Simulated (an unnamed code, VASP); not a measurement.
Two plane-wave programs on P

```
P
1.0
     3.28373    0.00000    0.00000
     0.00000   34.85703    0.00000
     0.00000    0.00000    4.63208
P
4
Cartesian
  -0.1680 33.8204 2.8925
  0.0000 1.0366 1.8892
  1.6419 1.0366 0.4268
  1.6419 33.8204 4.2052
```

Alike in both runs: task single point; functional LDA; k mesh 8 × 1 × 6; occupations gaussian, width 0.05 eV; no spin polarisation.

|  | VASP | unnamed code |
| --- | --- | --- |
| version | VASP 6.6.1 | unnamed code |
| potentials or method | VASP PAW LDA potentials, release 64 (P) | scalar-relativistic, plane waves, PAW |
| plane-wave cutoff (eV) | 520 | 420 |
| valence electrons in the cell | 20 | 20 |

The unnamed code gave:

- gap on the k mesh at the Fermi level (eV): 0.58
- least direct gap on the mesh (eV): 0.64
- rms of the force components (eV/Å): 1.645

Q: Estimate VASP's values.

A: gap on the k mesh at the Fermi level (eV): 0.59; least direct gap on the mesh (eV): 0.64; rms of the force components (eV/Å): 1.616.

LDA's correlation is that of Perdew and Zunger in VASP and of Perdew and Wang (1992) in the unnamed code. Atom by atom the forces differ by 0.036 eV/Å (rms over components).

How long it took:

- unnamed code: 8.7 s of wall time on 2 threads of an Arm Neoverse V2, started by `dft run input.yaml --threads 2 --pin off --max-ram 5120MiB --backend cpu --events-out ev --progress --plain --runs-dir out`.

Each run was timed once on a host shared with other jobs, which can slow it. A run may also have computed things that aren't shown. The unnamed code was a development build. These times show the scale of the cost.
